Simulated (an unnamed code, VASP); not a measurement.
# Tc: VASP beside the unnamed code

```xyz
2
Lattice="2.7216 0.0000 0.0000 -1.3608 2.3570 0.0000 0.0000 0.0000 4.3685" Properties=species:S:1:pos:R:3 pbc="T T T"
Tc    0.0000    1.5713    1.0921
Tc    1.3608    0.7857    3.2764
```

Change from the starting cell: volume scaled by 0.98.

Alike in both runs: task single point; functional PBE; k mesh 17 × 17 × 9; occupations fermi-dirac, width 0.08 eV; no spin polarisation.

|  | VASP | unnamed code |
| --- | --- | --- |
| version | VASP 6.6.1 | unnamed code |
| potentials or method | VASP PAW PBE potentials, release 64 (Tc_pv), cutoff 520 eV | all-electron LAPW, scalar-relativistic |

```tsv
	VASP	unnamed code	unnamed code less VASP
pressure (GPa)	9.1	9.7	+0.67
traceless stress, the component that is largest in VASP (GPa)	-0.79	-0.77	+0.017
```

The unnamed code ran all-electron here, and VASP with PAW potentials.

Time and hardware:

- unnamed code: 36 s of wall time on 1 thread of an Arm Neoverse V2, started by `dft run input.yaml --threads 1 --pin off --max-ram 2048MiB --backend cpu --events-out ev --progress --plain --runs-dir out`.

Each time is that of a single run on a shared host, so it is rough. A run may also have computed things that aren't shown. The unnamed code was a development build.
